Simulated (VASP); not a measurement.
Here is a VASP 6.6.1 calculation.

File INCAR:

```
SYSTEM = Sb5S2
  ALGO = Normal
  EDIFF = 1E-6
  ENCUT = 500
  GGA = PE
  GGA_COMPAT = .FALSE.
  ISIF = 2
  ISMEAR = 0
  LASPH = .TRUE.
  LCHARG = .FALSE.
  LREAL = .FALSE.
  LWAVE = .FALSE.
  NBANDS = 28
  NELM = 120
  PREC = Accurate
  SIGMA = 0.2
```

Contents of KPOINTS:

```
k-points
0
G
  3 3 3
  0 0 0
```

POSCAR

```
Sb5S2
1.0
   -3.8424417852      3.8424417852      3.2009940236
    3.8424417852     -3.8424417852      3.2009940236
    3.8424417852      3.8424417852     -3.2009940236
Sb S
5 2
Direct
    0.6674258097      0.2278601992      0.8952860089
    0.3325741903      0.7721398008      0.1047139911
    0.7721398008      0.6674258097      0.4395656106
    0.2278601992      0.3325741903      0.5604343894
    0.0000000000      0.0000000000      0.0000000000
    0.2500000000      0.7500000000      0.5000000000
    0.7500000000      0.2500000000      0.5000000000
```

Potentials or basis: VASP PAW PBE potentials, release 64 (Sb, S).

Run with:

```console
$ cat potpaw_PBE.64/Sb/POTCAR potpaw_PBE.64/S/POTCAR > POTCAR
$ mpirun -np 1 vasp_std > vasp.out
```

Q: Estimate the band gap on the k mesh.

A: Zero (an odd number of electrons rules out a gap without spin polarisation).

Q: Estimate the largest force.

A: 0.047 eV/Å.

Q: Estimate the pressure.

A: -0.8 GPa.

Forces on the atoms (eV/Å):
```
Sb  -0.006 -0.047  0.000
Sb   0.006  0.047  0.000
Sb  -0.047  0.006  0.000
Sb   0.047 -0.006  0.000
Sb   0.000  0.000  0.000
S    0.000  0.000  0.000
S    0.000  0.000  0.000
```

Caveat: the k points lie up to 0.43 Å⁻¹ apart, too coarse for converged energies and pressures of a metal; spin-orbit coupling is left out, which moves the levels of the heavy elements; an odd number of electrons without spin polarisation forces a metal; a magnetic or distorted state may lie lower.

The PBE single point behind this (7 atoms in its input) took 47 s of wall time on one MPI rank of Intel Xeon 8481C. The host was shared with other jobs, which can slow a run.
